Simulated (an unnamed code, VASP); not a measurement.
## TeAs2: VASP beside the unnamed code

```
Te As
1.0
    -3.55645    3.55645    2.94052
     3.55645   -3.55645    2.94052
     3.55645    3.55645   -2.94052
Te As
2 4
Cartesian
  0.0000 3.5565 1.4703
  0.0000 0.0000 0.0000
  1.7782 0.0000 2.2054
  1.7782 3.5565 -0.7351
  3.5565 1.7782 0.7351
  0.0000 1.7782 3.6756
```

Alike in both runs: task single point; functional PBEsol; k mesh 2 × 2 × 2; occupations gaussian, width 0.1 eV; no spin polarisation.

|  | VASP | unnamed code |
| --- | --- | --- |
| version | VASP 6.6.1 | unnamed code |
| potentials or method | VASP PAW PBE potentials, release 64 (Te, As) | scalar-relativistic, plane waves, PAW |
| plane-wave cutoff (eV) | 520 | 420 |
| valence electrons in the cell | 32 | 92 |

The unnamed code gave:

| Property | Result |
| --- | --- |
| gap on the k mesh at the Fermi level (eV) | none |
| pressure (GPa) | -3.9 |
| traceless stress, the component that is largest in VASP (GPa) | -3.11 |

Problem. Estimate VASP's values.

Solution. gap on the k mesh at the Fermi level (eV): none; pressure (GPa): -3.8; traceless stress, the component that is largest in VASP (GPa): -3.08.

VASP's potentials were made for PBE, not for PBEsol. A gap of «none» marks a metal or a gap that the smearing closes. With one functional, cell and mesh, what is left measures potentials, basis and numerics. VASP's potentials hold 32 valence electrons a cell and the unnamed code's 92, so a difference there can come from the potentials and not from the codes.

The k mesh is coarse, so the values compare programs but aren't converged. Neither program's run includes spin-orbit coupling.

Time and hardware:

- unnamed code: 0.79 s of wall time on 1 thread of an AMD EPYC 9R45 (Zen 5), started by `dft run input.yaml --threads 1 --pin off --max-ram 2560MiB --backend cpu --events-out ev --progress --plain --runs-dir out`.

Each time is that of a single run on a host shared with other jobs, which can slow it. A time includes anything else that the run computed. The unnamed code was a development build.
